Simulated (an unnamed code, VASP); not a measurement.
Two plane-wave programs on GaSb

File INCAR:

```
  PREC = Accurate
  ENCUT = 520
  EDIFF = 1E-6
  ISMEAR = 0
  SIGMA = 0.15
  LREAL = False
  LASPH = True
  NELM = 80
  ALGO = Normal
  ISIF = 2
  LWAVE = False
  LCHARG = False
  GGA = PE
  NBANDS = 16
```

Contents of KPOINTS:

```
regular mesh
0
Gamma
  14 14 14
```

POSCAR

```
GaSb
1.0
    0.0000000000      3.3209438169      3.0650150594
    3.0650150594      0.0000000000      3.0650150594
    3.0650150594      3.3209438169      0.0000000000
Ga Sb
1 1
Direct
    0.0000000000      0.0000000000      0.0000000000
    0.7500000000      0.7500000000      0.7500000000
```

Input for the unnamed code:

```yaml
crystal:
  lattice:
    - [0.0, 3.3209438169, 3.0650150594]
    - [3.0650150594, 0.0, 3.0650150594]
    - [3.0650150594, 3.3209438169, 0.0]
  atoms:
    - { symbol: Ga, position: [0.0, 0.0, 0.0] }
    - { symbol: Sb, position: [0.75, 0.75, 0.75] }
basis:
  ecutwfc: 420
kpoints:
  mp_grid: { grid: [14, 14, 14] }
hamiltonian:
  xc: pbe
  pseudopotentials: { kind: paw, paw: { folder: soft_1 } }
scf:
  occupations: { method: gaussian, width: 0.15 }
output:
  forces: true
  stress: true
  eigenvalues: true
```

Alike in both runs: task single point; functional PBE; k mesh 14 × 14 × 14; occupations gaussian, width 0.15 eV; no spin polarisation.

```csv
,VASP,unnamed code
version,VASP 6.6.1,unnamed code
potentials or method,"VASP PAW PBE potentials, release 64 (Ga_d, Sb)","scalar-relativistic, plane waves, PAW"
plane-wave cutoff (eV),520,420
valence electrons in the cell,18,28
```

|  | VASP | unnamed code | unnamed code less VASP |
| --- | --- | --- | --- |
| gap on the k mesh at the Fermi level (eV) | none | none | - |
| pressure (GPa) | -1.5 | -1.6 | -0.05 |
| traceless stress, the component that is largest in VASP (GPa) | -2.42 | -2.42 | -0.005 |

A gap of «none» marks a metal or a gap that the smearing closes. VASP's potentials hold 18 valence electrons a cell and the unnamed code's 28, so a difference there can come from the potentials and not from the codes.

Neither program's run includes spin-orbit coupling.

Time and hardware:

|  | unnamed code | VASP |
| --- | --- | --- |
| wall time | 12 s | not given |
| run on | 1 thread | 1 core |
| processor | Intel Xeon 6975P-C (Granite Rapids) | AMD EPYC 9R45 (Zen 5) |
| launch command | `dft run input.yaml --threads 1 --pin off --max-ram 2048MiB --backend cpu --events-out ev --progress --plain --runs-dir out` | `mpirun -np 1 vasp_std > vasp.out` |

Each run was timed once on a host shared with other jobs, which can slow it. A run may also have computed things that aren't shown. The unnamed code was a development build.
